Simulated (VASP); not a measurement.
Input of a VASP 6.6.1 run:

Contents of POSCAR:

```
Os
1.0
   -1.4716296507      1.4716296507      1.4716296507
    1.4716296507     -1.4716296507      1.4716296507
    1.4716296507      1.4716296507     -1.4716296507
Os
1
Direct
    0.0000000000      0.0000000000      0.0000000000
```

The input INCAR.step1:

```
SYSTEM = Os
PREC     = Accurate       ! precision mode
ENCUT    = 520            ! plane-wave cutoff, eV
ISMEAR   = -1             ! smearing method
SIGMA    = 0.1            ! smearing width, eV
LREAL    = .False.        ! projectors in reciprocal space
LASPH    = .True.         ! aspherical terms in the spheres
NELM     = 60             ! most SCF steps
NBANDS   = 10             ! bands
GGA      = PE             ! functional
ALGO     = Normal         ! electronic algorithm
EDIFF    = 1E-4           ! SCF threshold, eV
LWAVE    = .True.         ! write WAVECAR
LCHARG   = .False.        ! write CHGCAR
```

The input INCAR.step2:

```
SYSTEM = Os
PREC     = Accurate       ! precision mode
ENCUT    = 520            ! plane-wave cutoff, eV
EDIFF    = 1E-6           ! SCF threshold, eV
ISMEAR   = -1             ! smearing method
SIGMA    = 0.1            ! smearing width, eV
LREAL    = .False.        ! projectors in reciprocal space
LASPH    = .True.         ! aspherical terms in the spheres
NELM     = 60             ! most SCF steps
ALGO     = Normal         ! electronic algorithm
ISIF     = 2              ! what is computed and relaxed
LWAVE    = .False.        ! write WAVECAR
LCHARG   = .False.        ! write CHGCAR
METAGGA  = R2SCAN         ! meta-GGA
LMIXTAU  = .True.       
NBANDS   = 10             ! bands
ISTART   = 1
```

The input KPOINTS:

```
Automatic mesh
0
Gamma
  16 16 16
  0 0 0
```

Potentials or basis: VASP PAW PBE potentials, release 64 (Os).

The run is started by

```bash
$ cat potpaw_PBE.64/Os/POTCAR > POTCAR
$ cp INCAR.step1 INCAR
$ mpirun -np 1 vasp_std > vasp.out
$ cp INCAR.step2 INCAR
$ mpirun -np 1 vasp_std > vasp.out
```

(1) What does it give for the band gap on the k mesh?

(2) Estimate the pressure.

Results:

(1) zero (bands 4 and 5 overlap by 5.59 eV).

(2) 69.4 GPa.

Caveat: the cell stands under pressure; the PAW data sets were made with another functional, which shifts forces and pressure a little; spin-orbit coupling is left out, which moves the levels of the heavy elements.

Timing: the r2SCAN single point behind this took 52 s on one MPI rank of Intel Xeon 8481C. The host was shared with other jobs.
